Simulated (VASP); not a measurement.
**Ta2W: single point with PBE**

Crystal: Ta2W.

```
Ta W
1.0
    -1.62367   -2.33041    0.00307
    -4.89023    2.34382    0.00959
    -1.61515    0.00282   -6.88375
Ta W
4 2
Direct
  0.08205 0.08201 0.67305
  0.58214 0.58204 0.67309
  0.41789 0.41800 0.32694
  0.91787 0.91796 0.32691
  0.25000 0.24997 0.00003
  0.75005 0.75003 0.99999
```

```
Program                : VASP 6.6.1
Task                   : single point
Functional             : PBE
Potentials or basis    : VASP PAW PBE potentials, release 64 (Ta_pv, W_sv)
Cutoff                 : 520 eV
k mesh                 : 8 × 4 × 4
Occupations            : gaussian, width 0.2 eV
Spin                   : no spin polarisation
Dipole correction      : no
Further INCAR settings : ALGO = Fast; EDIFF = 1e-06; NBANDS = 45
```

| Item | Value |
| --- | --- |
| Pressure | 0.2 GPa |
| Largest force | 0.012 eV/Å |
| Band gap on the k mesh | zero (bands 36 and 37 overlap by 2.01 eV) |

Forces on the atoms (eV/Å):
```
Ta   0.003  0.000  0.006
Ta   0.008 -0.001  0.008
Ta  -0.004 -0.002 -0.006
Ta  -0.008  0.001 -0.009
W   -0.002  0.001  0.003
W    0.003  0.000 -0.001
```

Stress tensor (GPa, compression positive):
```
 0.23 -0.03  0.05
-0.03  0.05  0.01
 0.05  0.01  0.23
```

Levels at points of the mesh, in eV from the Fermi level:
```csv
k point,band 33,band 34,band 35,band 36,band 37,band 38,band 39,band 40
"(0.00, 0.00, 0.00)",-0.36,-0.30,0.05,0.12,0.19,0.54,1.50,2.55
"(0.50, 0.00, 0.00)",-1.26,-1.26,-0.48,-0.48,0.73,0.73,1.41,1.41
"(0.00, 0.50, 0.00)",-0.70,-0.70,-0.59,-0.59,-0.41,-0.41,2.09,2.09
"(0.50, 0.50, 0.00)",-0.34,-0.28,1.30,1.54,2.38,2.52,2.73,2.86
"(0.00, 0.00, 0.50)",-0.26,-0.15,-0.01,0.16,0.77,1.45,1.60,2.04
"(0.50, 0.00, 0.50)",-0.94,-0.94,-0.72,-0.72,0.62,0.62,2.74,2.74
"(0.00, 0.50, 0.50)",-0.76,-0.76,-0.49,-0.49,-0.33,-0.33,2.30,2.30
"(0.50, 0.50, 0.50)",-0.87,-0.32,-0.24,-0.19,1.50,1.51,1.88,2.52
```

It took 3.5 min on 1 thread of AMD EPYC 9R45 96-Core Processor (Zen 5), on a shared host, peak memory 0.36 GiB.

Caveat: spin-orbit coupling is left out, which moves the levels of the heavy elements.
